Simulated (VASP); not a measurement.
Set up this calculation in VASP 6.6.1, as the native input.

| Quantity | Value |
| --- | --- |
| Task | single point |
| Functional | LDA |
| Potentials or basis | VASP PAW LDA potentials, release 64 (In_d, Cu) |
| Cutoff | 600 eV |
| k mesh | 7 × 7 × 7 |
| Occupations | methfessel-paxton, width 0.5 eV |
| Spin | no spin polarisation |
| Dipole correction | no |
| Further INCAR settings | ALGO = Normal; EDIFF = 1e-06; NBANDS = 33 |

The structure of In3Cu lies in POSCAR:

```
In3Cu
1.0
    4.4827670000      0.0000000000      0.0000000000
    0.0000000000      4.4827670000      0.0000000000
    0.0000000000      0.0000000000      4.4827670000
In Cu
3 1
Direct
    0.0000000000      0.5000000000      0.5000000000
    0.5000000000      0.0000000000      0.5000000000
    0.5000000000      0.5000000000      0.0000000000
    0.0000000000      0.0000000000      0.0000000000
```

The input as run:

INCAR

```
SYSTEM = In3Cu
  PREC = Accurate
  ENCUT = 600
  EDIFF = 1E-6
  ISMEAR = 1
  SIGMA = 0.5
  LREAL = .False.
  LASPH = .True.
  NELM = 120
  ALGO = Normal
  ISIF = 2
  LWAVE = .False.
  LCHARG = .True.
  LELF = .True.
  LVHAR = .True.
  NBANDS = 33
  GGA_COMPAT = .False.
```

KPOINTS

```
regular mesh
0
Gamma
  7 7 7
  0 0 0
```

Potentials or basis: VASP PAW LDA potentials, release 64 (In_d, Cu).

Command:

```bash
$ cat potpaw_LDA.64/In_d/POTCAR potpaw_LDA.64/Cu/POTCAR > POTCAR
$ mpirun -np 1 vasp_std > vasp.out
```

It gave:

The pressure is -4.8 GPa. The band gap on the k mesh is zero (bands 25 and 26 overlap by 3.44 eV).

Caveat: the cell stands under tension; spin-orbit coupling is left out, which moves the levels of the heavy elements.

It took 2.4 min on 1 thread of Intel Xeon 8481C, on a shared host, peak memory 0.21 GiB.
